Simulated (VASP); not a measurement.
Crystal: Fe.

```
Fe
1.0
     0.00000    1.82100    1.82100
     1.82100    0.00000    1.82100
     3.64200    3.64200    0.00000
Fe
2
Direct
  0.00000 0.00000 0.00000
  0.00000 0.00000 0.50000
```

This isn't the form of Fe at room conditions, which is bcc.

Base run:

| Item | Value |
| --- | --- |
| Program | VASP 6.6.1 |
| Functional | r2SCAN |
| Potentials or basis | VASP PAW PBE potentials, release 64 (Fe) |
| Cutoff | 660 eV |
| k mesh | 14 × 14 × 7 |
| Occupations | fermi-dirac, width 0.05 eV |
| Spin | collinear spin, ferromagnetic start |
| Starting moments | [3.2, 3.2] μB |

Its results: pressure -0.3 GPa; net moment 5.56 μB per cell; site moments Fe +2.83 μB.

Question: The run is repeated on the same cell with these changes: spin from collinear spin, ferromagnetic start to collinear spin, antiferromagnetic start; moments at the start from [3.2, 3.2] to [4.0, -4.0]. What comes out?

Answer: Pressure -4.6 GPa; net moment 0.00 μB per cell; site moments Fe +2.71, -2.71 μB.

Caveats: the PAW data sets were made with another functional, which shifts forces and pressure a little; the cell stands under tension (at least some runs); the antiferromagnetic order is the one typed at the start, and another may lie lower (at least some runs).

Timing: of two timed runs behind this (r2SCAN single point; inputs of 2 atoms), the shorter took 17 min of wall time and the longer 19 min, on one MPI rank of virtual AMD Turin. Launch command: `mpirun -np 1 vasp_std > vasp.out`. The hosts were shared with other jobs, which can slow a run.
